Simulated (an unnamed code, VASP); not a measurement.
## AlNi: VASP beside the unnamed code

```xyz
6
Lattice="0.0000 -2.8618 0.0000 0.0000 0.0000 -2.8618 8.5855 -0.4770 -0.4770" Properties=species:S:1:pos:R:3 pbc="T T T"
Al    0.7155   -2.8618    0.0000
Al    3.5773   -2.8618    0.0000
Al    6.4391   -2.8618    0.0000
Ni    7.8700   -1.4309   -1.4309
Ni    2.1464   -1.4309   -1.4309
Ni    5.0082   -1.4309   -1.4309
```

Alike in both runs: task single point; functional PBEsol; k mesh 15 × 15 × 5; occupations gaussian, width 0.15 eV; no spin polarisation.

```csv
,VASP,unnamed code
version,VASP 6.6.1,unnamed code
potentials or method,"VASP PAW PBE potentials, release 64 (Al, Ni)","scalar-relativistic, plane waves, PAW"
plane-wave cutoff (eV),520,520
valence electrons in the cell,39,63
```

The unnamed code gave:

* gap on the k mesh at the Fermi level (eV): none
* pressure (GPa): 5.9
* traceless stress, the component that is largest in VASP (GPa): 9.94
* rms of the force components (eV/Å): 1.555

Q: What did VASP give for the same quantities?

A: gap on the k mesh at the Fermi level (eV): none; pressure (GPa): 6.1; traceless stress, the component that is largest in VASP (GPa): 9.96; rms of the force components (eV/Å): 1.563.

VASP's potentials were made for PBE, not for PBEsol, and the unnamed code warns of the same on its side. Atom by atom the forces differ by 0.008 eV/Å (rms over components). A gap of «none» marks a metal or a gap that the smearing closes. VASP's potentials hold 39 valence electrons a cell and the unnamed code's 63, so a difference there can come from the potentials and not from the codes.

Cost of the runs:

- unnamed code: 30 s of wall time on 4 threads of an Arm Neoverse V1, started by `dft run input.yaml --threads 4 --pin off --max-ram 8192MiB --backend cpu --events-out ev --progress --plain --runs-dir out`.

Each run was timed once on a shared host, so it is rough. A run may also have computed things that aren't shown. The unnamed code was a development build.
